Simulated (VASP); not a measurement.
Input of a VASP 6.6.1 run:

The input INCAR:

```
SYSTEM = Pb
ALGO = Normal ; EDIFF = 1E-6
ENCUT = 500 ; GGA = PS
GGA_COMPAT = .FALSE. ; ISIF = 2
ISMEAR = -1 ; LASPH = .TRUE.
LCHARG = .FALSE. ; LREAL = .FALSE.
LWAVE = .FALSE. ; NBANDS = 21
NELM = 120 ; PREC = Accurate
SIGMA = 0.05
```

Contents of KPOINTS:

```
k-points
0
G
  9 9 9
  0 0 0
```

File POSCAR:

```
Pb
1.0
    0.0000000000      3.5278039657      3.5278039657
    3.5278039657      0.0000000000      3.5278039657
    3.5278039657      3.5278039657      0.0000000000
Pb
2
Direct
    0.0000000000      0.0000000000      0.0000000000
    0.2500000000      0.2500000000      0.2500000000
```

Potentials or basis: VASP PAW PBE potentials, release 64 (Pb_d).

Command:

```bash
$ cat potpaw_PBE.64/Pb_d/POTCAR > POTCAR
$ mpirun -np 1 vasp_std > vasp.out
```

(1) Predict the pressure.

(2) Estimate the band gap on the k mesh.

## Answers

(1) -1.7 GPa.

(2) zero (bands 14 and 15 overlap by 1.01 eV).

Caveat: the PAW data sets were made with another functional, which shifts forces and pressure a little; spin-orbit coupling is left out, which moves the levels of the heavy elements.

Run time: the PBEsol single point behind this (2 atoms in its input) took 56 s on one MPI rank of Intel Xeon 8481C. The host was shared with other jobs, which can slow a run.
